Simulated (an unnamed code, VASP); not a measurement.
Two plane-wave programs on Li3Ta2O

```xyz
6
Lattice="4.6504 0.0000 0.0000 -2.3252 4.0274 0.0000 0.0000 0.0000 5.2014" Properties=species:S:1:pos:R:3 pbc="T T T"
Li   -1.1626    2.0137    0.0000
Li    2.3252    0.0000    0.0000
Li    1.1626    2.0137    0.0000
Ta    0.0000    2.6849    2.6007
Ta    2.3252    1.3425    2.6007
O     0.0000    0.0000    2.6007
```

Change from the starting cell: species swapped into the ScB2Ir3 type (P6/mmm, No. 191).

Alike in both runs: functional PBE; k mesh 12 × 12 × 8; occupations gaussian, width 0.1 eV; no spin polarisation.

The unnamed code relaxed the structure, and its values are those at the end. VASP's run is a single point on that final structure, the one shown.

|  | VASP | unnamed code |
| --- | --- | --- |
| version | VASP 6.6.1 | unnamed code |
| potentials or method | VASP PAW PBE potentials, release 64 (Li_sv, Ta_pv, O) | scalar-relativistic, plane waves, PAW |
| plane-wave cutoff (eV) | 750 | 420 |
| valence electrons in the cell | 37 | 41 |

The unnamed code gave:

* gap on the k mesh at the Fermi level (eV): none
* pressure (GPa): 0.0

**Question.** What did VASP give for the same quantities?

**Answer.** gap on the k mesh at the Fermi level (eV): none; pressure (GPa): -0.1.

A gap of «none» marks a metal or a gap that the smearing closes. VASP's potentials hold 37 valence electrons a cell and the unnamed code's 41, so a difference there can come from the potentials and not from the codes.

Neither program's run includes spin-orbit coupling.

Cost of the runs:

- unnamed code: 89 s of wall time on 1 thread of an Arm Neoverse N1, started by `dft run input.yaml --threads 1 --pin off --max-ram 2560MiB --backend cpu --events-out ev --progress --plain --runs-dir out`.

Each run was timed once on a host shared with other jobs, which can slow it. The unnamed code's time covers its whole relaxation, of 4 steps. The unnamed code was a development build.
